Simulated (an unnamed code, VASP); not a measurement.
Ge in VASP and in the unnamed code

```xyz
2
Lattice="3.9580 0.0000 0.0000 -1.9790 3.4277 0.0000 0.0000 0.0000 28.0000" Properties=species:S:1:pos:R:3 pbc="T T T"
Ge    0.0000    2.2852   14.2855
Ge    1.9790    1.1426   13.7145
```

Alike in both runs: task single point; functional LDA; k mesh 12 × 12 × 1; occupations gaussian, width 0.1 eV; no spin polarisation.

|  | VASP | unnamed code |
| --- | --- | --- |
| version | VASP 6.6.1 | unnamed code |
| potentials or method | VASP PAW LDA potentials, release 64 (Ge_d), cutoff 520 eV | scalar-relativistic, plane waves, PAW |
| valence electrons in the cell | 28 | 28 |

The unnamed code gave:

- gap on the k mesh at the Fermi level (eV): none
- rms of the force components (eV/Å): 0.120

Problem. Estimate VASP's values.

Solution. gap on the k mesh at the Fermi level (eV): none; rms of the force components (eV/Å): 0.125.

LDA's correlation is that of Perdew and Zunger in VASP and of Perdew and Wang (1992) in the unnamed code. Atom by atom the forces differ by 0.005 eV/Å (rms over components). A gap of «none» marks a metal or a gap that the smearing closes.

Run times:

|  | VASP | unnamed code |
| --- | --- | --- |
| wall time | not given | 5.8 s |
| run on | 1 core | 1 thread |
| processor | Intel Xeon 6975P-C | Arm Neoverse V2 |
| launch command | `mpirun -np 1 vasp_std > vasp.out` | `dft run input.yaml --threads 1 --pin off --max-ram 3072MiB --backend cpu --events-out ev --progress --plain --runs-dir out` |

Each time is that of a single run on a host shared with other jobs, which can slow it. A time includes anything else that the run computed. The unnamed code was a development build. These times show the scale of the cost.
